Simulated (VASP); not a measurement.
Input of a VASP 6.6.1 run:

INCAR

```
  PREC = Accurate
  ENCUT = 520
  EDIFF = 1E-6
  ISMEAR = -1
  SIGMA = 0.1
  LREAL = False
  LASPH = True
  NELM = 80
  ALGO = Normal
  ISIF = 2
  LWAVE = False
  LCHARG = False
  GGA = RE
  NBANDS = 16
```

The input KPOINTS:

```
Automatic mesh
0
Gamma
  6 6 6
```

POSCAR

```
Rb
1.0
    0.0000000000      5.3895804286      5.3895804286
    5.3895804286      0.0000000000      5.3895804286
    5.3895804286      5.3895804286      0.0000000000
Rb
2
Direct
    0.1250000000      0.1250000000      0.1250000000
    0.8750000000      0.8750000000      0.8750000000
```

Potentials or basis: VASP PAW PBE potentials, release 64 (Rb_sv).

Launch:

```sh
$ cat potpaw_PBE.64/Rb_sv/POTCAR > POTCAR
$ mpirun -np 1 vasp_std > vasp.out
```

(1) Estimate the pressure.

(2) Predict the band gap on the k mesh.

## Answers

(1) 0.0 GPa.

(2) zero (bands 9 and 10 overlap by 0.08 eV).

Caveat: the PAW data sets were made with another functional, which shifts forces and pressure a little.

The revPBE single point behind this (2 atoms in its input) needed 3.3 min of wall time on one MPI rank of virtual AMD Turin. The host was shared with other jobs.
